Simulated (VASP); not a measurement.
# ZnCd2Te3 (Cmmm) in VASP: a series of runs

ZnCd2Te3 is run at these levels: PBEsol, r2SCAN+rVV10; tasks: single point.

All numbers are computed with VASP 6.6.1; they aren't measurements. Logs are shortened: lines on timing, memory, paths and dates and some standing lists are left out, and cuts for length are marked.

## (1) The cell of the first run

It takes space group Cmmm (No. 65, orthorhombic). Conventional cell: a = 5.798 Å, b = 16.746 Å, c = 3.223 Å, α = 90.00°, β = 90.00°, γ = 90.00°. Zn (site symmetry mmm) has 8 Te at 3.02 to 3.32 Å and 2 Zn at 3.22 Å within 4.0 Å. Within 3.9 Å of Cd (site symmetry m2m) lie 4 Te at 2.90 to 2.92 Å and 4 Cd at 3.22 to 3.88 Å. Within 3.9 Å of Te (site symmetry m2m) lie 3 Cd at 2.92 Å and 2 Zn at 3.02 Å and 4 Te at 3.22 to 3.87 Å. Te (site symmetry mmm) has 2 Cd at 2.90 Å and 6 Te at 3.22 to 3.87 Å and 4 Zn at 3.32 Å within 3.9 Å.

## (2) Single point, PBEsol

The input, INCAR:

```
  PREC = Accurate
  ENCUT = 500
  EDIFF = 1E-6
  ISMEAR = -1
  SIGMA = 0.03
  LREAL = F
  LASPH = T
  NELM = 120
  ALGO = Normal
  ISIF = 2
  LWAVE = F
  LCHARG = F
  GGA = PS
  NBANDS = 36
  GGA_COMPAT = F
```

The input, KPOINTS:

```
regular mesh
0
Gamma
  4 4 4
```

The input, POSCAR:

```
ZnCd2Te3
1.0
    2.8989912475     -8.3729115896      0.0000000000
    2.8989912475      8.3729115896      0.0000000000
    0.0000000000      0.0000000000      3.2233852304
Zn Cd Te
1 2 3
Direct
    0.0000000000      0.0000000000      0.5000000000
    0.6729852908      0.3270147092      0.0000000000
    0.3270147092      0.6729852908      0.0000000000
    0.1526894083      0.8473105917      0.0000000000
    0.8473105917      0.1526894083      0.0000000000
    0.5000000000      0.5000000000      0.0000000000
```

Potentials or basis: VASP PAW PBE potentials, release 64 (Zn, Cd, Te).

Launch:

```bash
> cat potpaw_PBE.64/Zn/POTCAR potpaw_PBE.64/Cd/POTCAR potpaw_PBE.64/Te/POTCAR > POTCAR
> mpirun -np 1 vasp_std > vasp.out
```

OUTCAR:

```text
PREC = Accurate
   ENCUT = 500
   EDIFF = 1E-6
   ISMEAR = -1
   LREAL = F
   LASPH = T
   NELM = 120
   ISIF = 2
   GGA = PS

 ion  position               nearest neighbor table
   1  0.000  0.000  0.500-   4 3.02   5 3.02   4 3.02   5 3.02   6 3.32   6 3.32   6 3.32   6 3.32

   2  0.673  0.327  0.000-   6 2.90   4 2.92   4 2.92   5 2.92
   3  0.327  0.673  0.000-   6 2.90   5 2.92   5 2.92   4 2.92
   4  0.153  0.847  0.000-   2 2.92   2 2.92   3 2.92   1 3.02   1 3.02
   5  0.847  0.153  0.000-   3 2.92   3 2.92   2 2.92   1 3.02   1 3.02
   6  0.500  0.500  0.000-   2 2.90   3 2.90   1 3.32   1 3.32   1 3.32   1 3.32

  LATTYP: Found a base centered orthorhombic cell.
 ALAT       =     5.7979824950
 B/A-ratio  =     2.8882155463
 C/A-ratio  =     0.5559494588

  Lattice vectors:

 A1 = (   2.8989912475,  -8.3729115896,   0.0000000000)
 A2 = (   2.8989912475,   8.3729115896,   0.0000000000)
 A3 = (   0.0000000000,   0.0000000000,   3.2233852304)

Analysis of symmetry for initial positions (statically):
=====================================================================
 Subroutine PRICEL returns:
 Original cell was already a primitive cell.

 Routine SETGRP: Setting up the symmetry group for a
 base centered orthorhombic supercell.

 Subroutine GETGRP returns: Found  8 space group operations
 (whereof  8 operations were pure point group operations)
 out of a pool of  8 trial point group operations.

The static configuration has the point symmetry D_2h.

Analysis of symmetry for dynamics (positions and initial velocities):
=====================================================================
 Subroutine PRICEL returns:
 Original cell was already a primitive cell.

 Routine SETGRP: Setting up the symmetry group for a
 base centered orthorhombic supercell.

 Subroutine GETGRP returns: Found  8 space group operations
 (whereof  8 operations were pure point group operations)
 out of a pool of  8 trial point group operations.

The dynamic configuration has the point symmetry D_2h.

 Subroutine INISYM returns: Found  8 space group operations
 (whereof  8 operations are pure point group operations),
 and found     1 'primitive' translations

----------------------------------------------------------------------------------------

                                     Primitive cell

  volume of cell :     156.4824

  direct lattice vectors                    reciprocal lattice vectors
     2.898991248 -8.372911590  0.000000000     0.172473787 -0.059716384  0.000000000
     2.898991248  8.372911590  0.000000000     0.172473787  0.059716384  0.000000000
     0.000000000  0.000000000  3.223385230     0.000000000  0.000000000  0.310232854

  length of vectors
     8.860575531  8.860575531  3.223385230     0.182519187  0.182519187  0.310232854

  position of ions in fractional coordinates (direct lattice)
     0.000000000  0.000000000  0.500000000
     0.672985291  0.327014709  0.000000000
     0.327014709  0.672985291  0.000000000
     0.152689408  0.847310592  0.000000000
     0.847310592  0.152689408  0.000000000
     0.500000000  0.500000000  0.000000000

  ion indices of the primitive-cell ions
   primitive index   ion index
                 1           1
                 2           2
                 3           3
                 4           4
                 5           5
                 6           6

----------------------------------------------------------------------------------------

 KPOINTS: regular mesh

Automatic generation of k-mesh.
 Grid dimensions read from file:
 generate k-points for:    4    4    4

 Generating k-lattice:

  Cartesian coordinates                     Fractional coordinates (reciprocal lattice)
     0.043118447 -0.014929096  0.000000000     0.250000000  0.000000000  0.000000000
     0.043118447  0.014929096  0.000000000     0.000000000  0.250000000  0.000000000
     0.000000000  0.000000000  0.077558214     0.000000000  0.000000000  0.250000000

  Length of vectors
     0.045629797  0.045629797  0.077558214

  Shift w.r.t. Gamma in fractional coordinates (k-lattice)
     0.000000000  0.000000000  0.000000000

 Subroutine IBZKPT returns following result:
 ===========================================

 Found     21 irreducible k-points:

 Following reciprocal coordinates:
            Coordinates               Weight
  0.000000  0.000000  0.000000      1.000000
  0.250000  0.000000  0.000000      4.000000
  0.500000  0.000000  0.000000      2.000000
  0.250000  0.250000  0.000000      2.000000
  0.500000  0.250000  0.000000      4.000000
 -0.250000  0.250000  0.000000      2.000000
[... 13 lines left out ...]
 -0.250000  0.250000  0.500000      2.000000
  0.500000  0.500000  0.500000      1.000000
   k-points           NKPTS =     21   k-points in BZ     NKDIM =     21   number of bands    NBANDS=     36
   number of dos      NEDOS =    301   number of ions     NIONS =      6
   total plane-waves  NPLWV = 117600
   dimension x,y,z NGX =    70 NGY =   70 NGZ =   24
   dimension x,y,z NGXF=   140 NGYF=  140 NGZF=   48
   ions per type =               1   2   3
   NGX,Y,Z   is equivalent  to a cutoff of  13.13, 13.13, 12.38 a.u.
   NGXF,Y,Z  is equivalent  to a cutoff of  26.27, 26.27, 24.76 a.u.
 SYSTEM =  unknown system
   PREC   = accura    normal or accurate (medium, high low for compatibility)
   ISTART =      0    job   : 0-new  1-cont  2-samecut
   ICHARG =      2    charge: 1-file 2-atom 10-const
   ISPIN  =      1    spin polarized calculation?
   LNONCOLLINEAR =      F non collinear calculations
   LSORBIT =      F    spin-orbit coupling
   LASPH  =      T    aspherical Exc in radial PAW
   ENCUT  =  500.0 eV  36.75 Ry    6.06 a.u.  16.15 16.15  5.88*2*pi/ulx,y,z
   NELM   =    120;   NELMIN=  2; NELMDL= -5     # of ELM steps
   EDIFF  = 0.1E-05   stopping-criterion for ELM
   LREAL  =      F    real-space projection
   EDIFFG = 0.1E-04   stopping-criterion for IOM
   NSW    =      0    number of steps for IOM
   IBRION =     -1    ionic relax: 0-MD 1-quasi-New 2-CG
   NFREE  =      0    steps in history (QN), initial steepest desc. (CG)
   ISIF   =      2    stress and relaxation
   ISYM   =      2    0-nonsym 1-usesym 2-fastsym
   POTIM  = 0.5000    time-step for ionic-motion
   TEBEG  =    0.0;   TEEND  =   0.0 temperature during run
   PSTRESS=    0.0 pullay stress
   NELECT =      54.0000    total number of electrons
   NUPDOWN=      -1.0000    fix difference up-down
   EMIN   =  10.00;   EMAX   =-10.00  energy-range for DOS
   EFERMI =   0.00;   METHOD = LEGACY
   ISMEAR =    -1;   SIGMA  =   0.03  broadening in eV -4-tet -1-fermi 0-gaus
   EFERMI_NEDOS =   21; number of points for ismear=-14 and -15
   IALGO  =     38    algorithm
   IMIX   =      4    mixing-type and parameters
     AMIX     =   0.40;   BMIX     =  1.00
     AMIX_MAG =   1.60;   BMIX_MAG =  1.00
  volume/ion in A,a.u.               =      26.08       176.00
  Fermi-wavevector in a.u.,A,eV,Ry     =   1.148288  2.169950 17.940175  1.318566
  Thomas-Fermi vector in A             =   2.284964
   LORBIT       =      0    0 simple, 1 ext, 2 COOP (PROOUT), +10 PAW based schemes
   GGA     = PS    functional components
   LHFCALC =     F    Hartree Fock is set to
   AEXX    =    0.0000 exact exchange contribution
   IVDW    =     0    specifies the selected vdW correction
   LEPSILON=     F    determine dielectric tensor
   LRPA    =     F    only Hartree local field effects (RPA)
 non-spin polarized calculation
  energy-cutoff  :      500.00
  volume of cell :      156.48
 maximum number of plane-waves:      4004
 NGX is ok and might be reduce to    70
   NGX = 33   NGY = 33   NGZ = 11

 number of electron      54.0000015 magnetization

 Free energy of the ion-electron system (eV)
  ---------------------------------------------------
  ext. energy  EPLUGINS =         0.00000000
  ---------------------------------------------------
  free energy    TOTEN  =       -14.73166604 eV

  energy without entropy =      -14.72732820  energy(sigma->0) =      -14.72949712

 E-fermi :   4.8143     XC(G=0): -10.1513

 val. band max:        4.6976058250   @ k =   0.2500   0.0000   0.2500
 cond. band min:       4.8323083602   @ k =   0.2500   0.2500   0.5000
 fundamental gap:      0.1347025352
 Fermi energy:         4.8143443622

 k-point     1 :       0.0000    0.0000    0.0000
  band No.  band energies     occupation
      1      -7.9541      2.00000
      2      -7.3706      2.00000
      3      -6.7863      2.00000
      4      -4.2745      2.00000
      5      -4.2488      2.00000
      6      -3.9615      2.00000
[... 28 lines left out ...]
     35      11.6890      0.00000
     36      12.4183      0.00000

 k-point     2 :       0.2500    0.0000    0.0000
  band No.  band energies     occupation
      1      -7.7672      2.00000
      2      -7.3281      2.00000
      3      -6.8582      2.00000
      4      -4.2863      2.00000
      5      -4.2663      2.00000
      6      -4.0211      2.00000
[... 28 lines left out ...]
     35      11.1348      0.00000
     36      11.7986      0.00000

 k-point     3 :       0.5000    0.0000    0.0000
  band No.  band energies     occupation
      1      -7.4315      2.00000
      2      -7.3374      2.00000
      3      -7.0271      2.00000
      4      -4.3164      2.00000
      5      -4.2996      2.00000
      6      -4.1408      2.00000
[... 28 lines left out ...]
     35      11.6022      0.00000
     36      11.8688      0.00000
[... 625 lines left out ...]
 k-point    20 :      -0.2500    0.2500    0.5000
  band No.  band energies     occupation
      1      -6.2221      2.00000
      2      -5.9474      2.00000
      3      -5.3245      2.00000
      4      -4.0579      2.00000
      5      -4.0439      2.00000
      6      -4.0174      2.00000
[... 28 lines left out ...]
     35       8.9223      0.00000
     36       8.9289      0.00000

 k-point    21 :       0.5000    0.5000    0.5000
  band No.  band energies     occupation
      1      -6.1053      2.00000
      2      -6.0016      2.00000
      3      -5.4514      2.00000
      4      -4.0439      2.00000
      5      -4.0424      2.00000
      6      -4.0361      2.00000
[... 28 lines left out ...]
     35       9.1056      0.00000
     36       9.4886      0.00000

------------------------ aborting loop because EDIFF is reached ----------------------------------------

  FORCE on cell =-STRESS in cart. coord.  units (eV):
  Direction    XX          YY          ZZ          XY          YZ          ZX
  --------------------------------------------------------------------------------------
  -------------------------------------------------------------------------------------
  Total        0.2125530      0.2432294      0.0844105      0.0000000      0.0000000      0.0000000
  in kB        2.1762676      2.4903533      0.8642540      0.0000000      0.0000000      0.0000000
  external PRESSURE =       1.8436250 kB  Pullay stress =       0.0000000 kB

 VOLUME and BASIS-vectors are now :
 -----------------------------------------------------------------------------
  energy-cutoff  :      500.00
  volume of cell :      156.48
      direct lattice vectors                 reciprocal lattice vectors
     2.898991248 -8.372911590  0.000000000     0.172473787 -0.059716384  0.000000000
     2.898991248  8.372911590  0.000000000     0.172473787  0.059716384  0.000000000
     0.000000000  0.000000000  3.223385230     0.000000000  0.000000000  0.310232854

 POSITION                                       TOTAL-FORCE (eV/Angst)
 -----------------------------------------------------------------------------------
      0.00000      0.00000      1.61169         0.000000      0.000000      0.000000
      2.89899     -2.89678      0.00000         0.000000     -0.005201      0.000000
      2.89899      2.89678      0.00000         0.000000      0.005201     -0.000000
      2.89899      5.81600      0.00000         0.000000      0.016412      0.000000
      2.89899     -5.81600      0.00000         0.000000     -0.016412      0.000000
      2.89899      0.00000      0.00000        -0.000000      0.000000      0.000000
 -----------------------------------------------------------------------------------
    total drift:                                0.000000      0.000000     -0.000000

  FREE ENERGIE OF THE ION-ELECTRON SYSTEM (eV)
  ---------------------------------------------------
  free  energy   TOTEN  =       -14.7316660414 eV

  energy  without entropy=      -14.7273281961  energy(sigma->0) =      -14.72949712
```

Wall time 1.8 min (1 thread of Oxide Virtual Turin-like, shared host); peak memory 0.36 GiB.

Results:

| Property | Result |
| --- | --- |
| Free energy | -14.7317 eV |
| Pressure | 0.2 GPa |
| Largest force | 0.016 eV/Å |
| Band gap on the k mesh | zero (bands 27 and 28 overlap by 3.32 eV) |

Forces in eV/Å, atoms in the order of the input:
```
Zn   0.000  0.000  0.000
Cd   0.000 -0.005  0.000
Cd   0.000  0.005  0.000
Te   0.000  0.016  0.000
Te   0.000 -0.016  0.000
Te   0.000  0.000  0.000
```

Caveat: the k points lie up to 0.49 Å⁻¹ apart, too coarse for converged energies and pressures of a metal; the PAW data sets were made with another functional, which shifts forces and pressure a little; spin-orbit coupling is left out, which moves the levels of the heavy elements.

(Part 1 of 2 ends here.)

The gap in the log of VASP goes by the Fermi energy; the results here count the filled bands.